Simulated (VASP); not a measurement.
A run of VASP 6.6.1:

Contents of INCAR:

```
PREC     = Accurate       # precision mode
ENCUT    = 500            # plane-wave cutoff, eV
EDIFF    = 1E-7           # SCF threshold, eV
ISMEAR   = -1             # smearing method
SIGMA    = 0.05           # smearing width, eV
LREAL    = False          # projectors in reciprocal space
LASPH    = True           # aspherical terms in the spheres
NELM     = 120            # most SCF steps
ALGO     = Normal         # electronic algorithm
ISIF     = 3              # what is computed and relaxed
LWAVE    = False          # write WAVECAR
LCHARG   = False          # write CHGCAR
GGA      = PS             # functional
IBRION   = 2              # ionic algorithm
NSW      = 32             # ionic steps
EDIFFG   = -0.005         # ionic threshold
PSTRESS  = 130.0        
GGA_COMPAT= False        
NELMIN   = 4
```

File KPOINTS:

```
regular mesh
0
Gamma
  15 15 15
```

Contents of POSCAR:

```
Ag
1.0
    2.5893429779      0.0000000000      0.0000000000
    0.0000000000      2.5893429779      0.0000000000
    0.0000000000      0.0000000000      2.5893429779
Ag
1
Direct
    0.0000000000      0.0000000000      0.0000000000
```

Potentials or basis: VASP PAW PBE potentials, release 64 (Ag).

The run is started by

```bash
$ cat potpaw_PBE.64/Ag/POTCAR > POTCAR
$ mpirun -np 1 vasp_std > vasp.out
```

Hardware: 1 thread of Intel(R) Xeon(R) Processor (Emerald Rapids) (shared host).

Task: Estimate the wall time of this run.

Result: Wall time 28 s on 1 thread of Intel(R) Xeon(R) Processor (Emerald Rapids) (shared host), peak memory 0.14 GiB. Counts: scf iterations 22, k points 120, ion steps 3.
